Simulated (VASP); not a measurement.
Write the native input for VASP 6.6.1 that does the following.

- Task: single point
- Functional: HSE06
- Potentials or basis: VASP PAW PBE potentials, release 64 (Li_sv, Cl)
- Cutoff: 520 eV
- k mesh: 6 × 6 × 6
- Occupations: gaussian, width 0.01 eV
- Spin: no spin polarisation
- Dipole correction: no
- Grid for exact exchange (PRECFOCK): Normal
- Further INCAR settings: ALGO = Normal; EDIFF = 1e-07; NBANDS = 12
- Share of exact exchange: 0.25
- Screening parameter: 0.2079 1/Å

The system is LiCl.

```xyz
2
Lattice="0.0000 2.5080 2.5080 2.5080 0.0000 2.5080 2.5080 2.5080 0.0000" Properties=species:S:1:pos:R:3 pbc="T T T"
Li    0.0000    0.0000    0.0000
Cl    2.5080    2.5080    2.5080
```

This cell differs from its parent crystal: strain -1.9%.

The input as run:

POSCAR

```
LiCl
1.0
    0.0000000000      2.5079719324      2.5079719324
    2.5079719324      0.0000000000      2.5079719324
    2.5079719324      2.5079719324      0.0000000000
Li Cl
1 1
Direct
    0.0000000000      0.0000000000      0.0000000000
    0.5000000000      0.5000000000      0.5000000000
```

INCAR.step1

```
SYSTEM = LiCl
PREC = Accurate
ENCUT = 520
EDIFF = 1E-5
ISMEAR = 0
SIGMA = 0.01
LREAL = .False.
LASPH = .True.
NELM = 100
ALGO = Normal
ISIF = 2
LWAVE = .True.
GGA = PE
NBANDS = 12
```

INCAR.step2

```
SYSTEM = LiCl
PREC = Accurate
ENCUT = 520
EDIFF = 1E-7
ISMEAR = 0
SIGMA = 0.01
LREAL = .False.
LASPH = .True.
NELM = 100
ALGO = Normal
ISIF = 2
LWAVE = .False.
LCHARG = .True.
GGA = PE
LHFCALC = .True.
HFSCREEN = 0.2079
PRECFOCK = Normal
LELF = .True.
LVHAR = .True.
ISTART = 1
NBANDS = 12
```

KPOINTS

```
regular mesh
0
Gamma
  6 6 6
  0 0 0
```

Potentials or basis: VASP PAW PBE potentials, release 64 (Li_sv, Cl).

Command:

```console
$ cat potpaw_PBE.64/Li_sv/POTCAR potpaw_PBE.64/Cl/POTCAR > POTCAR
$ cp INCAR.step1 INCAR
$ mpirun -np 1 vasp_std > vasp.out
$ cp INCAR.step2 INCAR
$ mpirun -np 1 vasp_std > vasp.out
```

It gave:

- Band gap on the k mesh: 8.16 eV

Caveat: the cell differs from its parent crystal (strain -1.9%).

It took 11 min on 1 thread of Intel(R) Xeon(R) Platinum 8259CL CPU @ 2.50GHz (Skylake/Cascade Lake), on a shared host, peak memory 0.26 GiB.
